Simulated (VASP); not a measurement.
# SnSe2: single point with revPBE

SnSe2:

```xyz
3
Lattice="3.9024 0.0000 0.0000 -1.9512 3.3796 0.0000 0.0000 0.0000 8.9111" Properties=species:S:1:pos:R:3 pbc="T T T"
Sn    0.0000    0.0000    0.0000
Se    1.9512    1.1265    7.3153
Se    0.0000    2.2530    1.5958
```

```json
{
  "Program": "VASP 6.6.1",
  "Task": "single point",
  "Functional": "revPBE",
  "Potentials or basis": "VASP PAW PBE potentials, release 64 (Sn_d, Se)",
  "Cutoff": "520 eV",
  "k mesh": "8 × 8 × 5",
  "Occupations": "fermi-dirac, width 0.05 eV",
  "Spin": "no spin polarisation"
}
```

| Quantity | Value |
| --- | --- |
| Pressure | 0.0 GPa |
| Largest force | 0.011 eV/Å |
| Band gap on the k mesh | 0.83 eV (least direct gap 1.12 eV) |

Forces in eV/Å, atoms in the order of the input:
```
Sn   0.000  0.000  0.000
Se   0.000  0.000 -0.011
Se   0.000  0.000  0.011
```

Levels at points of the mesh, in eV from the valence-band top:
```tsv
k point	band 10	band 11	band 12	band 13	band 14	band 15	band 16	band 17
(0.00, 0.00, 0.00)	-0.46	-0.46	-0.09	-0.09	1.40	3.09	4.56	4.56
(0.50, 0.00, 0.00)	-2.11	-2.09	-0.59	-0.29	0.85	4.11	5.69	5.72
```

It took 43 s on 1 thread of Intel(R) Xeon(R) 6975P-C (Granite Rapids) (shared host), peak memory 0.28 GiB.

Caveat: the PAW data sets were made with another functional, which shifts forces and pressure a little; spin-orbit coupling is left out, which moves the levels of the heavy elements. A k mesh can miss the band edges.
